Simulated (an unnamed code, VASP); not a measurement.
## AgAs2: VASP beside the unnamed code

Contents of INCAR:

```
SYSTEM = AgAs2
ALGO = Normal
EDIFF = 1E-6
EDIFFG = -0.04
ENCUT = 600
GGA = PE
IBRION = 2
ISIF = 3
ISMEAR = 0
LASPH = .True.
LCHARG = .False.
LREAL = .False.
LWAVE = .False.
NELM = 60
NSW = 90
PREC = Accurate
SIGMA = 0.1
```

File KPOINTS:

```
k-points
0
Gamma
  6 6 6
  0 0 0
```

POSCAR

```
AgAs2
1.0
   -1.8181887308      1.8181887308      4.4602442303
    1.8181887308     -1.8181887308      4.4602442303
    1.8181887308      1.8181887308     -4.4602442303
Ag As
1 2
Direct
    0.0000000000      0.0000000000      0.0000000000
    0.6650000000      0.6650000000      0.0000000000
    0.3350000000      0.3350000000      0.0000000000
```

Input for the unnamed code:

```yaml
crystal:
  lattice:
    - [-1.8181887308, 1.8181887308, 4.4602442303]
    - [1.8181887308, -1.8181887308, 4.4602442303]
    - [1.8181887308, 1.8181887308, -4.4602442303]
  atoms:
    - { symbol: Ag, position: [0.0, 0.0, 0.0] }
    - { symbol: As, position: [0.665, 0.665, 0.0] }
    - { symbol: As, position: [0.335, 0.335, 0.0] }
basis:
  ecutwfc: 420
kpoints:
  mp_grid: { grid: [6, 6, 6] }
hamiltonian:
  xc: pbe
scf:
  occupations: { method: gaussian, width: 0.1 }
  lower_state_search: "off"
output:
  forces: true
  stress: true
  eigenvalues: true
relax:
  adjacent_minimum: "off"
  f_tol: 0.04
  max_steps: 70
  cell: { stress_tol: 0.4 }
```

Alike in both runs: task relaxation of cell and atoms; functional PBE; k mesh 6 × 6 × 6; occupations gaussian, width 0.1 eV; no spin polarisation.

```csv
,VASP,unnamed code
version,VASP 6.6.1,unnamed code
potentials or method,"VASP PAW PBE potentials, release 64 (Ag, As)","scalar-relativistic, plane waves, PAW"
plane-wave cutoff (eV),600,420
valence electrons in the cell,21,49
```

The unnamed code gave:

| Property | Result |
| --- | --- |
| gap on the k mesh at the Fermi level, each at its own relaxed structure (eV) | none |
| relaxed volume (Å³/atom) | 20.37 |
| relaxed length of the cell vector where the two differ most in proportion (Å) | 5.235 |

Problem. What did VASP give for the same quantities?

Solution. gap on the k mesh at the Fermi level, each at its own relaxed structure (eV): none; relaxed volume (Å³/atom): 20.30; relaxed length of the cell vector where the two differ most in proportion (Å): 5.270.

A gap of «none» marks a metal or a gap that the smearing closes. VASP's potentials hold 21 valence electrons a cell and the unnamed code's 49, so a difference there can come from the potentials and not from the codes.

The k mesh is coarse, so the values compare programs but aren't converged.

Run times:

|  | VASP | unnamed code |
| --- | --- | --- |
| wall time | not given | 8.6 s |
| run on | 1 core | 1 thread |
| processor | Intel Xeon Platinum 8259CL (Skylake/Cascade Lake) | Intel Xeon 6975P-C (Granite Rapids) |
| launch command | `mpirun -np 1 vasp_std > vasp.out` | `dft run input.yaml --threads 1 --pin off --max-ram 2560MiB --backend cpu --events-out ev --progress --plain --runs-dir out` |

Each time is that of a single run on a host shared with other jobs, which can slow it. The unnamed code's time covers its whole relaxation, of 6 steps. The unnamed code was a development build. These times show the scale of the cost.
